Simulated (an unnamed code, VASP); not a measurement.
**Two plane-wave programs on P**

```
P
1.0
     3.13657    0.00000    0.00000
     0.00000   33.30538    0.00000
     0.00000    0.00000    4.23725
P
4
Direct
  0.00000 0.96778 0.57242
  0.00000 0.03222 0.42758
  0.50000 0.03222 0.07242
  0.50000 0.96778 0.92758
```

Change from the starting cell: equal strain along all axes, cell held, atoms relaxed: -4.5 %.

Alike in both runs: functional PBEsol; k mesh 8 × 1 × 6; occupations gaussian, width 0.02 eV; no spin polarisation.

The unnamed code relaxed the structure, and its values are those at the end. VASP's run is a single point on that final structure, the one shown.

|  | VASP | unnamed code |
| --- | --- | --- |
| version | VASP 6.6.1 | unnamed code |
| potentials or method | VASP PAW PBE potentials, release 64 (P) | scalar-relativistic, plane waves, PAW |
| plane-wave cutoff (eV) | 520 | 420 |
| valence electrons in the cell | 20 | 20 |

The unnamed code gave:

- gap on the k mesh at the Fermi level (eV): 0.12
- least direct gap on the mesh (eV): 0.16
- rms of the force components (eV/Å): 0.003

**Question.** Estimate VASP's values.

**Answer.** gap on the k mesh at the Fermi level (eV): 0.14; least direct gap on the mesh (eV): 0.17; rms of the force components (eV/Å): 0.016.

VASP's potentials were made for PBE, not for PBEsol. The unnamed code's warnings: stress scf threshold loose.

Time and hardware:

- unnamed code: 47 s of wall time on 1 thread of an Intel Xeon Platinum 8259CL (Skylake/Cascade Lake), started by `dft run input.yaml --threads 1 --pin off --max-ram 2560MiB --backend cpu --events-out ev --progress --plain --runs-dir out`.

Each run was timed once on a host shared with other jobs, which can slow it. The unnamed code's time covers its whole relaxation, of 4 steps. The unnamed code was a development build. These times show the scale of the cost.
